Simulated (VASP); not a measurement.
# Si62Ge (a cell with a defect) in VASP: single point with LDA

Aim: the single point of Si62Ge (a cell with a defect) with LDA.

Program: VASP 6.6.1. These are calculated values, not measurements. Logs are shortened: lines on timing, memory, paths and dates and some standing lists are left out, and cuts for length are marked.

## Step 1: The cell of the first run

The cell holds a defect, 63 atoms: a = 10.860 Å, b = 10.860 Å, c = 10.860 Å, α = 90.00°, β = 90.00°, γ = 90.00°.

## Step 2: Single point, LDA, collinear spin

The input, INCAR:

```
SYSTEM = Si62Ge
PREC = Accurate
ENCUT = 520
EDIFF = 1E-6
ISMEAR = -1
SIGMA = 0.05
LREAL = Auto
LASPH = .True.
NELM = 150
ALGO = Normal
ISIF = 2
LWAVE = .False.
LCHARG = .False.
ISPIN = 2
MAGMOM = 0 0 0 0 0 0 0 0 0 0 0 0 0 0 0 0 0 0 0 0 0 0 0 0 0 0 0 0 0 0 0 0 0 0 0 0 0 0 0 0 0 0 0 0 0 0 0 0 0 0 0 0 0 0 0 0 0 0 0 0 0 0 1
LORBIT = 11
GGA = CA
NBANDS = 172
NELECT = 263.0
```

The input, KPOINTS:

```
regular mesh
0
Gamma
  1 1 1
  0 0 0
```

The input, POSCAR:

```
Si62Ge
1.0
   10.8600000000      0.0000000000      0.0000000000
    0.0000000000     10.8600000000      0.0000000000
    0.0000000000      0.0000000000     10.8600000000
Si Ge
62 1
Direct
    0.4848617956     -0.0151382044     -0.0208256861
    0.8697295485      0.3697295485      0.1203883941
    0.7708256861     -0.0151382044      0.2651382044
    0.8787486263      0.1315354609      0.3746002685
    0.0011599723      0.0030127272     -0.0046680025
    0.1253450514      0.1253037552      0.1246962448
    0.2496319571      0.2504068159     -0.0004068159
    0.3753997315      0.3787486263      0.1184645391
    0.5030127272      0.5011599723     -0.0046680025
    0.6253037552      0.6253450514      0.1246962448
    0.7504068159      0.7496319571     -0.0004068159
    0.8787486263      0.8753997315      0.1184645391
    0.2523088336      0.0008449530      0.2491550470
    0.3744055334      0.1253739132      0.3755944666
    0.4848617956      0.2708256861      0.2651382044
    0.6315354609      0.3787486263      0.3746002685
    0.7546680025      0.5011599723      0.2469872728
    0.8747492076      0.6275506867      0.3750036353
    0.5008449530      0.0008449530      0.4976911664
    0.6253037552      0.1253037552      0.6246549486
    0.7504068159      0.2504068159      0.5003680429
    0.8757478307      0.3757478307      0.6233577515
    0.7546680025      0.0030127272      0.7488400277
    0.8697295485      0.1296116059      0.8802704515
   -0.0026229534      0.4973770466     -0.0026166700
    0.1221319134      0.6221319134      0.1267086907
    0.2473812231      0.7473812231      0.0015939371
    0.3744055334      0.8744055334      0.1246260868
    0.0011599723      0.2546680025      0.2469872728
    0.1275506867      0.3747492076      0.3750036353
    0.2523200612      0.4993972093      0.2517312470
    0.3760026782      0.6275821362      0.3739973218
    0.5008449530      0.7523088336      0.2491550470
    0.6253739132      0.8744055334      0.3755944666
   -0.0006027907     -0.0017312470      0.4976799388
    0.1221319134      0.1232913093      0.6278680866
    0.2473812231      0.2484060629      0.5026187769
    0.3749963647      0.3747492076      0.6224493133
    0.4982687530      0.4993972093      0.4976799388
    0.6232913093      0.6221319134      0.6278680866
    0.7484060629      0.7473812231      0.5026187769
    0.8747492076      0.8749963647      0.6224493133
    0.2523200612     -0.0017312470      0.7506027907
    0.3753997315      0.1315354609      0.8712513737
    0.5030127272      0.2546680025      0.7488400277
    0.6296116059      0.3697295485      0.8802704515
    0.7526166700      0.4973770466      0.7526229534
    0.8757478307      0.6266422485      0.8742521693
   -0.0006027907      0.7523200612      0.2517312470
    0.1275821362      0.8760026782      0.3739973218
    0.0002557706      0.5002557706      0.4978082494
    0.1251668258      0.6251668258      0.6248331742
    0.2502219979      0.7502219979      0.4997780021
    0.3760026782      0.8760026782      0.6224178638
   -0.0026229534      0.2526166700      0.7526229534
    0.1266422485      0.3757478307      0.8742521693
    0.2521917506      0.5002557706      0.7497442294
    0.3749963647      0.6275506867      0.8752507924
    0.4982687530      0.7523200612      0.7506027907
    0.6315354609      0.8753997315      0.8712513737
    0.0002557706      0.7521917506      0.7497442294
    0.1275506867      0.8749963647      0.8752507924
    0.7232726173      0.2232726173      0.0267273827
```

Potentials or basis: VASP PAW LDA potentials, release 64 (Si, Ge_d).

On the command line:

```bash
$ cat potpaw_LDA.64/Si/POTCAR potpaw_LDA.64/Ge_d/POTCAR > POTCAR
$ mpirun -np 1 vasp_gam > vasp.out
```

OUTCAR:

```text
SYSTEM = Si62Ge
   PREC = Accurate
   ENCUT = 520
   EDIFF = 1E-6
   ISMEAR = -1
   LREAL = Auto
   LASPH = .True.
   NELM = 150
   ISIF = 2
   ISPIN = 2
   LORBIT = 11
   GGA = CA
   NELECT = 263.0

 ion  position               nearest neighbor table
   1  0.485  0.985  0.979-  44 2.31  60 2.31  28 2.32
   2  0.870  0.370  0.120-  17 2.34  29 2.34  25 2.37  63 2.47
   3  0.771  0.985  0.265-   4 2.31  12 2.31  34 2.32
   4  0.879  0.132  0.375-   3 2.31  21 2.34  29 2.34  35 2.37
   5  0.001  0.003  0.995-  12 2.34  24 2.34  62 2.35   6 2.36
   6  0.125  0.125  0.125-   7 2.35  13 2.36   5 2.36  29 2.36
   7  0.250  0.250  1.000-   8 2.34  44 2.34  56 2.34   6 2.35
   8  0.375  0.379  0.118-  15 2.31   7 2.34   9 2.34  31 2.37
   9  0.503  0.501  0.995-   8 2.34  46 2.34  58 2.35  10 2.36
  10  0.625  0.625  0.125-  11 2.35  33 2.36  17 2.36   9 2.36
  11  0.750  0.750  1.000-  12 2.34  60 2.34  48 2.34  10 2.35
  12  0.879  0.875  0.118-   3 2.31  11 2.34   5 2.34  49 2.37
  13  0.252  0.001  0.249-  14 2.34  28 2.34  50 2.35   6 2.36
  14  0.374  0.125  0.376-  15 2.32  13 2.34  19 2.34  37 2.36
  15  0.485  0.271  0.265-   8 2.31  16 2.31  14 2.32
  16  0.632  0.379  0.375-  15 2.31  21 2.34  17 2.34  39 2.37
  17  0.755  0.501  0.247-  16 2.34   2 2.34  18 2.35  10 2.36
[... 43 lines left out ...]
  61  0.000  0.752  0.750-  48 2.35  42 2.36  62 2.36  52 2.36
  62  0.128  0.875  0.875-  43 2.34  27 2.34   5 2.35  61 2.36
  63  0.723  0.223  0.027-   2 2.47  24 2.47  46 2.47

  LATTYP: Found a simple cubic cell.
 ALAT       =    10.8600000000

  Lattice vectors:

 A1 = (  10.8600000000,   0.0000000000,   0.0000000000)
 A2 = (   0.0000000000,  10.8600000000,   0.0000000000)
 A3 = (   0.0000000000,   0.0000000000,  10.8600000000)

Analysis of symmetry for initial positions (statically):
=====================================================================
 Subroutine PRICEL returns:
 Original cell was already a primitive cell.

 Routine SETGRP: Setting up the symmetry group for a
 simple cubic supercell.

 Subroutine GETGRP returns: Found  6 space group operations
 (whereof  1 operations were pure point group operations)
 out of a pool of 48 trial point group operations.

The static configuration has the point symmetry C_1 .
 The point group associated with its full space group is C_3v.

Analysis of symmetry for dynamics (positions and initial velocities):
=====================================================================
 Subroutine PRICEL returns:
 Original cell was already a primitive cell.

 Routine SETGRP: Setting up the symmetry group for a
 simple cubic supercell.

 Subroutine GETGRP returns: Found  6 space group operations
 (whereof  1 operations were pure point group operations)
 out of a pool of 48 trial point group operations.

The dynamic configuration has the point symmetry C_1 .
 The point group associated with its full space group is C_3v.

Analysis of structural, dynamic, and magnetic symmetry:
=====================================================================
 Subroutine PRICEL returns:
 Original cell was already a primitive cell.

 Routine SETGRP: Setting up the symmetry group for a
 simple cubic supercell.

 Subroutine GETGRP returns: Found  6 space group operations
 (whereof  1 operations were pure point group operations)
 out of a pool of 48 trial point group operations.

The overall configuration has the point symmetry C_1 .
 The point group associated with its full space group is C_3v.

 Subroutine INISYM returns: Found  6 space group operations
 (whereof  1 operations are pure point group operations),
 and found     1 'primitive' translations

----------------------------------------------------------------------------------------

[... 182 lines left out ...]
   ISTART =      0    job   : 0-new  1-cont  2-samecut
   ICHARG =      2    charge: 1-file 2-atom 10-const
   ISPIN  =      2    spin polarized calculation?
   LNONCOLLINEAR =      F non collinear calculations
   LSORBIT =      F    spin-orbit coupling
   LASPH  =      T    aspherical Exc in radial PAW
   ENCUT  =  520.0 eV  38.22 Ry    6.18 a.u.  20.19 20.19 20.19*2*pi/ulx,y,z
   NELM   =    150;   NELMIN=  2; NELMDL= -5     # of ELM steps
   EDIFF  = 0.1E-05   stopping-criterion for ELM
   LREAL  =      T    real-space projection
   EDIFFG = 0.1E-04   stopping-criterion for IOM
   NSW    =      0    number of steps for IOM
   IBRION =     -1    ionic relax: 0-MD 1-quasi-New 2-CG
   NFREE  =      0    steps in history (QN), initial steepest desc. (CG)
   ISIF   =      2    stress and relaxation
   ISYM   =      2    0-nonsym 1-usesym 2-fastsym
   POTIM  = 0.5000    time-step for ionic-motion
   TEBEG  =    0.0;   TEEND  =   0.0 temperature during run
   PSTRESS=    0.0 pullay stress
   NELECT =     263.0000    total number of electrons
   NUPDOWN=      -1.0000    fix difference up-down
   EMIN   =  10.00;   EMAX   =-10.00  energy-range for DOS
   EFERMI =   0.00;   METHOD = LEGACY
   ISMEAR =    -1;   SIGMA  =   0.05  broadening in eV -4-tet -1-fermi 0-gaus
   EFERMI_NEDOS =   21; number of points for ismear=-14 and -15
   IALGO  =     38    algorithm
   IMIX   =      4    mixing-type and parameters
     AMIX     =   0.40;   BMIX     =  1.00
     AMIX_MAG =   1.60;   BMIX_MAG =  1.00
  volume/ion in A,a.u.               =      20.33       137.20
  Fermi-wavevector in a.u.,A,eV,Ry     =   0.965822  1.825138 12.691670  0.932811
  Thomas-Fermi vector in A             =   2.095571
   LORBIT       =     11    0 simple, 1 ext, 2 COOP (PROOUT), +10 PAW based schemes
   GGA     = CA    functional components
   LHFCALC =     F    Hartree Fock is set to
   AEXX    =    0.0000 exact exchange contribution
   IVDW    =     0    specifies the selected vdW correction
   LEPSILON=     F    determine dielectric tensor
   LRPA    =     F    only Hartree local field effects (RPA)
 spin polarized calculation
  energy-cutoff  :      520.00
  volume of cell :     1280.82
 maximum number of plane-waves:     17229
 NGX is ok and might be reduce to    84

 number of electron     262.9999967 magnetization       0.0008557

 Free energy of the ion-electron system (eV)
  ---------------------------------------------------
  ext. energy  EPLUGINS =         0.00000000
  ---------------------------------------------------
  free energy    TOTEN  =      -358.80822233 eV

  energy without entropy =     -358.64234125  energy(sigma->0) =     -358.72528179

 E-fermi :   6.1230     XC(G=0):  -9.5704

 val. band max:        5.9335786304   @ k =   0.0000   0.0000   0.0000
 cond. band min:       6.1916650722   @ k =   0.0000   0.0000   0.0000
 fundamental gap:      0.2580864419
 Fermi energy:         6.1230287123

 spin component 1

 k-point     1 :       0.0000    0.0000    0.0000
  band No.  band energies     occupation
      1     -18.1613      1.00000
      2     -18.1613      1.00000
      3     -18.1401      1.00000
      4     -18.1396      1.00000
      5     -18.1396      1.00000
      6      -6.3316      1.00000
[... 135 lines left out ...]
    142       6.7502      0.00000
    143       6.8353      0.00000
 Fermi energy:         6.1230287123

 spin component 2

 k-point     1 :       0.0000    0.0000    0.0000
  band No.  band energies     occupation
      1     -18.1612      1.00000
      2     -18.1612      1.00000
      3     -18.1400      1.00000
      4     -18.1394      1.00000
      5     -18.1394      1.00000
      6      -6.3316      1.00000
[... 135 lines left out ...]
    142       6.7502      0.00000
    143       6.8353      0.00000
 [bands above 143 left out]

------------------------ aborting loop because EDIFF is reached ----------------------------------------

  FORCE on cell =-STRESS in cart. coord.  units (eV):
  Direction    XX          YY          ZZ          XY          YZ          ZX
  --------------------------------------------------------------------------------------
  -------------------------------------------------------------------------------------
  Total        0.4615063      0.4615063      0.4615063      0.6543198     -0.6543198     -0.6543198
  in kB        0.5772962      0.5772962      0.5772962      0.8184858     -0.8184858     -0.8184858
  external PRESSURE =       0.5772962 kB  Pullay stress =       0.0000000 kB

 VOLUME and BASIS-vectors are now :
 -----------------------------------------------------------------------------
  energy-cutoff  :      520.00
  volume of cell :     1280.82
      direct lattice vectors                 reciprocal lattice vectors
    10.860000000  0.000000000  0.000000000     0.092081031  0.000000000  0.000000000
     0.000000000 10.860000000  0.000000000     0.000000000  0.092081031  0.000000000
     0.000000000  0.000000000 10.860000000     0.000000000  0.000000000  0.092081031

 POSITION                                       TOTAL-FORCE (eV/Angst)
 -----------------------------------------------------------------------------------
      5.26560     10.69560     10.63383        -0.002071     -0.002071     -0.012137
      9.44526      4.01526      1.30742         0.002719      0.002719     -0.001685
      8.37117     10.69560      2.87940         0.012137     -0.002071      0.002071
      9.54321      1.42848      4.06816        -0.012309     -0.011706     -0.003879
      0.01260      0.03272     10.80931        -0.002625      0.000935      0.005545
      1.36125      1.36080      1.35420         0.011413     -0.004905      0.004905
[... 55 lines left out ...]
      1.38520      9.50246      9.50522        -0.003989      0.005077      0.005123
      7.85474      2.42474      0.29026         0.009415      0.009415     -0.009415
 -----------------------------------------------------------------------------------
    total drift:                               -0.022304     -0.022304      0.022304

  FREE ENERGIE OF THE ION-ELECTRON SYSTEM (eV)
  ---------------------------------------------------
  free  energy   TOTEN  =      -358.8082223298 eV

  energy  without entropy=     -358.6423412545  energy(sigma->0) =     -358.72528179

 total charge

# of ion       s       p       d       tot
------------------------------------------
    1        0.784   0.892   0.000   1.676
    2        0.757   0.930   0.000   1.687
    3        0.784   0.892   0.000   1.676
    4        0.750   0.964   0.000   1.714
    5        0.749   0.965   0.000   1.714
    6        0.753   0.963   0.000   1.716
[... 55 lines left out ...]
   62        0.747   0.965   0.000   1.713
   63        1.219   1.122  10.004  12.345
--------------------------------------------------
tot         47.853  60.366  10.004 118.224

 magnetization (x)

# of ion       s       p       d       tot
------------------------------------------
    1        0.000   0.000   0.000   0.000
    2       -0.000  -0.000   0.000  -0.000
    3        0.000   0.000   0.000   0.000
    4        0.000   0.000   0.000   0.000
    5        0.000  -0.000   0.000   0.000
    6       -0.000   0.000   0.000   0.000
[... 55 lines left out ...]
   62       -0.000  -0.000   0.000  -0.000
   63       -0.000  -0.000  -0.000  -0.000
--------------------------------------------------
tot         -0.000   0.000  -0.000   0.000
```

Run time: 11 min. Hardware: 1 thread of Intel Xeon 8481C, shared host; peak memory 0.88 GiB.

Results:

- Free energy: -358.8082 eV
- Largest force: 0.043 eV/Å
- Net moment: 0.00 μB per cell
- Valence electrons inside the program's atomic spheres: Si 1.68, 1.69, 1.71, 1.72, 1.70 (each value once); Ge 12.35

Forces on the atoms (eV/Å):
```
Si  -0.002 -0.002 -0.012
Si   0.003  0.003 -0.002
Si   0.012 -0.002  0.002
Si  -0.012 -0.012 -0.004
Si  -0.003  0.001  0.006
Si   0.011 -0.005  0.005
Si  -0.006  0.006 -0.006
Si   0.004 -0.012  0.012
Si   0.001 -0.003  0.006
Si  -0.005  0.011  0.005
Si   0.006 -0.006 -0.006
Si  -0.012  0.004  0.012
Si  -0.011 -0.002  0.002
Si   0.014  0.010 -0.014
Si  -0.002  0.012  0.002
Si  -0.012 -0.012 -0.004
Si  -0.006 -0.003 -0.001
Si  -0.005 -0.004 -0.005
Si  -0.002 -0.002  0.011
Si  -0.005 -0.005 -0.011
Si   0.006  0.006  0.006
Si   0.019  0.019  0.010
Si  -0.006  0.001  0.003
Si   0.003  0.002 -0.003
Si  -0.010 -0.010  0.010
Si  -0.002 -0.002  0.005
Si  -0.001 -0.001 -0.002
Si   0.014  0.014 -0.010
Si  -0.003 -0.006 -0.001
Si  -0.004 -0.005 -0.005
Si  -0.001  0.003  0.000
Si   0.003  0.006 -0.003
Si  -0.002 -0.011  0.002
Si   0.010  0.014 -0.014
Si   0.003  0.000  0.001
Si  -0.002 -0.005  0.002
Si  -0.001  0.002  0.001
Si   0.005 -0.005  0.004
Si   0.000  0.003  0.001
Si  -0.005 -0.002  0.002
Si   0.002 -0.001  0.001
Si  -0.005  0.005  0.004
Si  -0.001  0.000 -0.003
Si   0.004 -0.012  0.012
Si   0.001 -0.006  0.003
Si   0.002  0.003 -0.003
Si  -0.010 -0.010  0.010
Si   0.019 -0.010 -0.019
Si   0.003 -0.001  0.000
Si   0.006  0.003 -0.003
Si   0.006  0.006 -0.016
Si  -0.025 -0.025  0.025
Si  -0.002 -0.002  0.002
Si   0.003  0.003 -0.006
Si  -0.010 -0.010  0.010
Si  -0.010  0.019 -0.019
Si   0.016  0.006 -0.006
Si   0.005 -0.004  0.005
Si   0.000 -0.001 -0.003
Si  -0.012  0.004  0.012
Si   0.006  0.016 -0.006
Si  -0.004  0.005  0.005
Ge   0.009  0.009 -0.009
```

Levels at points of the mesh, in eV from the Fermi level:
Spin up:
| k point | band 129 | band 130 | band 131 | band 132 | band 133 | band 134 |
| --- | --- | --- | --- | --- | --- | --- |
| (0.00, 0.00, 0.00) | -0.78 | -0.78 | -0.19 | 0.07 | 0.07 | 0.15 |
Spin down:
```
           k point  band 128  band 129  band 130  band 131  band 132  band 133  band 134  band 135
(0.00, 0.00, 0.00)     -0.82     -0.78     -0.78     -0.19      0.07      0.07      0.15      0.18
```

Caveat: the k points lie up to 0.58 Å⁻¹ apart; the cell carries a net charge on a neutralising background, which shifts energy and pressure; the cell is charged against a uniform background, so pressure and absolute levels hang on convention.
